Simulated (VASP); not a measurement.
# SrCl2 (Fm-3m) in VASP: further runs

Runs on SrCl2. Level: PBE. Tasks: single point.

All numbers are computed with VASP 6.6.1; they aren't measurements. Logs are shortened: lines on timing, memory, paths and dates and some standing lists are left out, and cuts for length are marked.

**1. The cell of the first run**

It takes space group Fm-3m (No. 225, cubic). The conventional cell has a = 6.995 Å, b = 6.995 Å, c = 6.995 Å, α = 90.00°, β = 90.00°, γ = 90.00°. Within 4.0 Å of Sr (site symmetry m-3m) lie 8 Cl at 3.03 Å. Cl (site symmetry -43m) has 4 Sr at 3.03 Å and 6 Cl at 3.50 Å within 4.0 Å.

**2. Single point, PBE**

The input, INCAR:

```
ALGO = Normal
EDIFF = 1E-6
ENCUT = 520
GGA = PE
ISIF = 2
ISMEAR = 0
LASPH = True
LCHARG = False
LREAL = False
LWAVE = False
NBANDS = 19
NELM = 80
PREC = Accurate
SIGMA = 0.01
```

The input, KPOINTS:

```
k-points
0
Gamma
  4 4 4
```

The input, POSCAR:

```
SrCl2
1.0
    0.0000000000      3.4976593332      3.4976593332
    3.4976593332      0.0000000000      3.4976593332
    3.4976593332      3.4976593332      0.0000000000
Sr Cl
1 2
Direct
    0.0000000000      0.0000000000      0.0000000000
    0.7500000000      0.7500000000      0.7500000000
    0.2500000000      0.2500000000      0.2500000000
```

Potentials or basis: VASP PAW PBE potentials, release 64 (Sr_sv, Cl).

On the command line:

```
> cat potpaw_PBE.64/Sr_sv/POTCAR potpaw_PBE.64/Cl/POTCAR > POTCAR
> mpirun -np 1 vasp_std > vasp.out
```

OUTCAR:

```text
EDIFF = 1E-6
   ENCUT = 520
   GGA = PE
   ISIF = 2
   ISMEAR = 0
   LASPH = True
   LREAL = False
   NELM = 80
   PREC = Accurate

 ion  position               nearest neighbor table
   1  0.000  0.000  0.000-   2 3.03   3 3.03   2 3.03   2 3.03   2 3.03   3 3.03   3 3.03   3 3.03

   2  0.750  0.750  0.750-   1 3.03   1 3.03   1 3.03   1 3.03
   3  0.250  0.250  0.250-   1 3.03   1 3.03   1 3.03   1 3.03

  LATTYP: Found a face centered cubic cell.
 ALAT       =     6.9953186664

  Lattice vectors:

 A1 = (   0.0000000000,   3.4976593332,   3.4976593332)
 A2 = (   3.4976593332,   0.0000000000,   3.4976593332)
 A3 = (   3.4976593332,   3.4976593332,   0.0000000000)

Analysis of symmetry for initial positions (statically):
=====================================================================
 Subroutine PRICEL returns:
 Original cell was already a primitive cell.

 Routine SETGRP: Setting up the symmetry group for a
 face centered cubic supercell.

 Subroutine GETGRP returns: Found 48 space group operations
 (whereof 48 operations were pure point group operations)
 out of a pool of 48 trial point group operations.

The static configuration has the point symmetry O_h .

Analysis of symmetry for dynamics (positions and initial velocities):
=====================================================================
 Subroutine PRICEL returns:
 Original cell was already a primitive cell.

 Routine SETGRP: Setting up the symmetry group for a
 face centered cubic supercell.

 Subroutine GETGRP returns: Found 48 space group operations
 (whereof 48 operations were pure point group operations)
 out of a pool of 48 trial point group operations.

The dynamic configuration has the point symmetry O_h .

 Subroutine INISYM returns: Found 48 space group operations
 (whereof 48 operations are pure point group operations),
 and found     1 'primitive' translations

----------------------------------------------------------------------------------------

                                     Primitive cell

  volume of cell :      85.5781

  direct lattice vectors                    reciprocal lattice vectors
     0.000000000  3.497659333  3.497659333    -0.142952744  0.142952744  0.142952744
     3.497659333  0.000000000  3.497659333     0.142952744 -0.142952744  0.142952744
     3.497659333  3.497659333  0.000000000     0.142952744  0.142952744 -0.142952744

  length of vectors
     4.946437266  4.946437266  4.946437266     0.247601416  0.247601416  0.247601416

  position of ions in fractional coordinates (direct lattice)
     0.000000000  0.000000000  0.000000000
     0.750000000  0.750000000  0.750000000
     0.250000000  0.250000000  0.250000000

  ion indices of the primitive-cell ions
   primitive index   ion index
                 1           1
                 2           2
                 3           3

----------------------------------------------------------------------------------------

 KPOINTS: k-points

Automatic generation of k-mesh.
 Grid dimensions read from file:
 generate k-points for:    4    4    4

 Generating k-lattice:

  Cartesian coordinates                     Fractional coordinates (reciprocal lattice)
    -0.035738186  0.035738186  0.035738186     0.250000000  0.000000000  0.000000000
     0.035738186 -0.035738186  0.035738186     0.000000000  0.250000000  0.000000000
     0.035738186  0.035738186 -0.035738186     0.000000000  0.000000000  0.250000000

  Length of vectors
     0.061900354  0.061900354  0.061900354

  Shift w.r.t. Gamma in fractional coordinates (k-lattice)
     0.000000000  0.000000000  0.000000000

 Subroutine IBZKPT returns following result:
 ===========================================

 Found      8 irreducible k-points:

 Following reciprocal coordinates:
            Coordinates               Weight
  0.000000  0.000000  0.000000      1.000000
  0.250000  0.000000  0.000000      8.000000
  0.500000  0.000000  0.000000      4.000000
  0.250000  0.250000  0.000000      6.000000
  0.500000  0.250000  0.000000     24.000000
 -0.250000  0.250000  0.000000     12.000000
  0.500000  0.500000  0.000000      3.000000
 -0.250000  0.500000  0.250000      6.000000
   k-points           NKPTS =      8   k-points in BZ     NKDIM =      8   number of bands    NBANDS=     19
   number of dos      NEDOS =    301   number of ions     NIONS =      3
   total plane-waves  NPLWV =  64000
   dimension x,y,z NGX =    40 NGY =   40 NGZ =   40
   dimension x,y,z NGXF=    80 NGYF=   80 NGZF=   80
   ions per type =               1   2
   NGX,Y,Z   is equivalent  to a cutoff of  13.44, 13.44, 13.44 a.u.
   NGXF,Y,Z  is equivalent  to a cutoff of  26.89, 26.89, 26.89 a.u.
 SYSTEM =  unknown system
   PREC   = accura    normal or accurate (medium, high low for compatibility)
   ISTART =      0    job   : 0-new  1-cont  2-samecut
   ICHARG =      2    charge: 1-file 2-atom 10-const
   ISPIN  =      1    spin polarized calculation?
   LNONCOLLINEAR =      F non collinear calculations
   LSORBIT =      F    spin-orbit coupling
   LASPH  =      T    aspherical Exc in radial PAW
   ENCUT  =  520.0 eV  38.22 Ry    6.18 a.u.   9.20  9.20  9.20*2*pi/ulx,y,z
   NELM   =     80;   NELMIN=  2; NELMDL= -5     # of ELM steps
   EDIFF  = 0.1E-05   stopping-criterion for ELM
   LREAL  =      F    real-space projection
   EDIFFG = 0.1E-04   stopping-criterion for IOM
   NSW    =      0    number of steps for IOM
   IBRION =     -1    ionic relax: 0-MD 1-quasi-New 2-CG
   NFREE  =      0    steps in history (QN), initial steepest desc. (CG)
   ISIF   =      2    stress and relaxation
   ISYM   =      2    0-nonsym 1-usesym 2-fastsym
   POTIM  = 0.5000    time-step for ionic-motion
   TEBEG  =    0.0;   TEEND  =   0.0 temperature during run
   PSTRESS=    0.0 pullay stress
   NELECT =      24.0000    total number of electrons
   NUPDOWN=      -1.0000    fix difference up-down
   EMIN   =  10.00;   EMAX   =-10.00  energy-range for DOS
   EFERMI =   0.00;   METHOD = LEGACY
   ISMEAR =     0;   SIGMA  =   0.01  broadening in eV -4-tet -1-fermi 0-gaus
   EFERMI_NEDOS =   21; number of points for ismear=-14 and -15
   IALGO  =     38    algorithm
   IMIX   =      4    mixing-type and parameters
     AMIX     =   0.40;   BMIX     =  1.00
     AMIX_MAG =   1.60;   BMIX_MAG =  1.00
  volume/ion in A,a.u.               =      28.53       192.50
  Fermi-wavevector in a.u.,A,eV,Ry     =   1.071580  2.024992 15.623334  1.148283
  Thomas-Fermi vector in A             =   2.207324
   LORBIT       =      0    0 simple, 1 ext, 2 COOP (PROOUT), +10 PAW based schemes
   GGA     = PE    functional components
   LHFCALC =     F    Hartree Fock is set to
   AEXX    =    0.0000 exact exchange contribution
   IVDW    =     0    specifies the selected vdW correction
   LEPSILON=     F    determine dielectric tensor
   LRPA    =     F    only Hartree local field effects (RPA)
 non-spin polarized calculation
 Gauss-broadening in eV      SIGMA  =   0.01
  energy-cutoff  :      520.00
  volume of cell :       85.58
 maximum number of plane-waves:      2332
 NGX is ok and might be reduce to    40
   NGX = 19   NGY = 19   NGZ = 19

 number of electron      24.0000002 magnetization

 Free energy of the ion-electron system (eV)
  ---------------------------------------------------
  ext. energy  EPLUGINS =         0.00000000
  ---------------------------------------------------
  free energy    TOTEN  =       -12.78642082 eV

  energy without entropy =      -12.78642082  energy(sigma->0) =      -12.78642082

 E-fermi :   0.1601     XC(G=0):  -8.2485

 val. band max:        0.1004592329   @ k =   0.5000   0.5000   0.0000
 cond. band min:       5.4076543838   @ k =   0.0000   0.0000   0.0000
 fundamental gap:      5.3071951509
 Fermi energy:         0.1601022597

 k-point     1 :       0.0000    0.0000    0.0000
  band No.  band energies     occupation
      1     -32.8130      2.00000
      2     -14.8012      2.00000
      3     -14.8012      2.00000
      4     -14.8012      2.00000
      5     -13.1801      2.00000
      6     -12.3464      2.00000
      7      -1.9978      2.00000
      8      -1.9978      2.00000
      9      -1.9978      2.00000
     10      -0.2336      2.00000
     11      -0.2336      2.00000
     12      -0.2336      2.00000
     13       5.4077      0.00000
     14       6.1997      0.00000
     15       6.1997      0.00000
     16       9.1223      0.00000
     17       9.1223      0.00000
     18       9.1223      0.00000
     19       9.3667      0.00000

 k-point     2 :       0.2500    0.0000    0.0000
  band No.  band energies     occupation
      1     -32.8115      2.00000
      2     -14.9540      2.00000
      3     -14.8078      2.00000
      4     -14.8078      2.00000
      5     -12.9139      2.00000
      6     -12.4451      2.00000
      7      -1.7838      2.00000
      8      -1.7838      2.00000
      9      -1.6382      2.00000
     10      -0.8122      2.00000
     11      -0.5343      2.00000
     12      -0.5343      2.00000
     13       6.5175      0.00000
     14       6.5783      0.00000
     15       6.5783      0.00000
     16       7.8704      0.00000
     17       8.6996      0.00000
     18       8.6996      0.00000
     19       9.6690      0.00000

 k-point     3 :       0.5000    0.0000    0.0000
  band No.  band energies     occupation
      1     -32.8100      2.00000
      2     -15.0708      2.00000
      3     -14.8144      2.00000
      4     -14.8144      2.00000
      5     -12.7886      2.00000
      6     -12.4269      2.00000
      7      -1.4426      2.00000
      8      -1.4426      2.00000
      9      -1.3822      2.00000
     10      -1.2032      2.00000
     11      -0.9369      2.00000
     12      -0.9369      2.00000
     13       6.8050      0.00000
     14       6.8050      0.00000
     15       7.5794      0.00000
     16       7.9588      0.00000
     17       8.6835      0.00000
     18       8.6835      0.00000
     19       8.8236      0.00000

 k-point     4 :       0.2500    0.2500    0.0000
  band No.  band energies     occupation
      1     -32.8110      2.00000
      2     -14.9889      2.00000
      3     -14.8170      2.00000
      4     -14.8170      2.00000
      5     -12.7999      2.00000
      6     -12.4998      2.00000
      7      -1.9013      2.00000
      8      -1.9013      2.00000
      9      -1.6041      2.00000
     10      -1.0816      2.00000
     11      -0.2276      2.00000
     12      -0.2276      2.00000
     13       6.1484      0.00000
     14       6.7545      0.00000
     15       6.8603      0.00000
     16       8.1756      0.00000
     17       8.1756      0.00000
     18       8.5251      0.00000
     19       9.1518      0.00000

 k-point     5 :       0.5000    0.2500    0.0000
  band No.  band energies     occupation
      1     -32.8095      2.00000
      2     -15.0499      2.00000
      3     -14.8870      2.00000
      4     -14.8236      2.00000
      5     -12.6330      2.00000
      6     -12.5067      2.00000
      7      -2.1699      2.00000
      8      -1.7774      2.00000
      9      -1.6524      2.00000
     10      -0.5655      2.00000
     11      -0.4724      2.00000
     12      -0.3610      2.00000
     13       6.1943      0.00000
     14       7.1693      0.00000
     15       7.4417      0.00000
     16       7.6803      0.00000
     17       8.2678      0.00000
     18       8.9696      0.00000
     19       9.7232      0.00000

 k-point     6 :      -0.2500    0.2500    0.0000
  band No.  band energies     occupation
      1     -32.8100      2.00000
      2     -14.9988      2.00000
      3     -14.9044      2.00000
      4     -14.8144      2.00000
      5     -12.6737      2.00000
      6     -12.5193      2.00000
      7      -2.0533      2.00000
      8      -1.5583      2.00000
      9      -1.2484      2.00000
     10      -1.1534      2.00000
     11      -0.9456      2.00000
     12      -0.1691      2.00000
     13       6.3648      0.00000
     14       6.9553      0.00000
     15       7.2399      0.00000
     16       7.9548      0.00000
     17       8.5900      0.00000
     18       8.6009      0.00000
     19       9.9596      0.00000

 k-point     7 :       0.5000    0.5000    0.0000
  band No.  band energies     occupation
      1     -32.8090      2.00000
      2     -15.1295      2.00000
      3     -14.8327      2.00000
      4     -14.8327      2.00000
      5     -12.6430      2.00000
      6     -12.4482      2.00000
      7      -2.6223      2.00000
      8      -1.7582      2.00000
      9      -1.7582      2.00000
     10      -0.2970      2.00000
     11      -0.2970      2.00000
     12       0.1005      2.00000
     13       5.6093      0.00000
     14       7.1170      0.00000
     15       7.6814      0.00000
     16       8.0819      0.00000
     17       8.0819      0.00000
     18       8.7316      0.00000
     19       9.9534      0.00000

 k-point     8 :      -0.2500    0.5000    0.2500
  band No.  band energies     occupation
      1     -32.8090      2.00000
      2     -14.9891      2.00000
      3     -14.9891      2.00000
      4     -14.8330      2.00000
      5     -12.5377      2.00000
      6     -12.5377      2.00000
      7      -2.3384      2.00000
      8      -2.1027      2.00000
      9      -1.0988      2.00000
     10      -1.0988      2.00000
     11      -0.2102      2.00000
     12      -0.0000      2.00000
     13       6.3258      0.00000
     14       7.0937      0.00000
     15       7.3001      0.00000
     16       7.3001      0.00000
     17       8.1981      0.00000
     18       9.5338      0.00000
     19      10.7111      0.00000

------------------------ aborting loop because EDIFF is reached ----------------------------------------

  FORCE on cell =-STRESS in cart. coord.  units (eV):
  Direction    XX          YY          ZZ          XY          YZ          ZX
  --------------------------------------------------------------------------------------
  -------------------------------------------------------------------------------------
  Total        0.4131560      0.4131560      0.4131560     -0.0000000      0.0000000      0.0000000
  in kB        7.7350326      7.7350326      7.7350326     -0.0000000      0.0000000      0.0000000
  external PRESSURE =       7.7350326 kB  Pullay stress =       0.0000000 kB

 VOLUME and BASIS-vectors are now :
 -----------------------------------------------------------------------------
  energy-cutoff  :      520.00
  volume of cell :       85.58
      direct lattice vectors                 reciprocal lattice vectors
     0.000000000  3.497659333  3.497659333    -0.142952744  0.142952744  0.142952744
     3.497659333  0.000000000  3.497659333     0.142952744 -0.142952744  0.142952744
     3.497659333  3.497659333  0.000000000     0.142952744  0.142952744 -0.142952744

 POSITION                                       TOTAL-FORCE (eV/Angst)
 -----------------------------------------------------------------------------------
      0.00000      0.00000      0.00000         0.000000      0.000000      0.000000
      5.24649      5.24649      5.24649         0.000000      0.000000      0.000000
      1.74883      1.74883      1.74883        -0.000000     -0.000000     -0.000000
 -----------------------------------------------------------------------------------
    total drift:                               -0.000000     -0.000000      0.000000

  FREE ENERGIE OF THE ION-ELECTRON SYSTEM (eV)
  ---------------------------------------------------
  free  energy   TOTEN  =       -12.7864208170 eV

  energy  without entropy=      -12.7864208170  energy(sigma->0) =      -12.78642082
```

Run time: 20 s. Hardware: 1 thread of Intel Xeon Platinum 8375C at 2.90GHz (Ice Lake), shared host; peak memory 0.23 GiB.

Results:

```
Free energy            : -12.7864 eV
Pressure               : 0.8 GPa
Band gap on the k mesh : 5.31 eV (least direct gap 5.51 eV)
```

Levels at points of the mesh, in eV from the valence-band top:
```tsv
k point	band 9	band 10	band 11	band 12	band 13	band 14	band 15	band 16
(0.00, 0.00, 0.00)	-2.10	-0.33	-0.33	-0.33	5.31	6.10	6.10	9.02
(0.50, 0.00, 0.00)	-1.48	-1.30	-1.04	-1.04	6.70	6.70	7.48	7.86
(0.50, 0.50, 0.00)	-1.86	-0.40	-0.40	0.00	5.51	7.02	7.58	7.98
```

A k mesh can miss the band edges.

**3. Single point, PBE**

The input, INCAR:

```
SYSTEM = SrCl2
PREC = Accurate
ENCUT = 520
EDIFF = 1E-6
ISMEAR = 0
SIGMA = 0.01
LREAL = .False.
LASPH = .True.
NELM = 80
ALGO = Normal
ISIF = 2
LWAVE = .False.
LCHARG = .True.
GGA = PE
LELF = .True.
LVHAR = .True.
NBANDS = 19
```

The input, KPOINTS:

```
regular mesh
0
Gamma
  4 4 4
  0 0 0
```

POSCAR is that of step 2.

Potentials or basis: VASP PAW PBE potentials, release 64 (Sr_sv, Cl).

On the command line:

```
> cat potpaw_PBE.64/Sr_sv/POTCAR potpaw_PBE.64/Cl/POTCAR > POTCAR
> mpirun -np 1 vasp_std > vasp.out
```

It took 22 s on 1 thread of Intel Xeon Platinum 8375C at 2.90GHz (Ice Lake), shared host; peak memory 0.23 GiB.

Results (log left out):

```
Free energy            : -12.7864 eV
Pressure               : 0.8 GPa
Band gap on the k mesh : 5.31 eV (least direct gap 5.51 eV)
```

Levels at points of the mesh, in eV from the valence-band top:
```
           k point  band 10  band 11  band 12  band 13  band 14  band 15
(0.00, 0.00, 0.00)    -0.33    -0.33    -0.33     5.31     6.10     6.10
(0.50, 0.00, 0.00)    -1.30    -1.04    -1.04     6.70     6.70     7.48
(0.50, 0.50, 0.00)    -0.40    -0.40     0.00     5.51     7.02     7.58
```
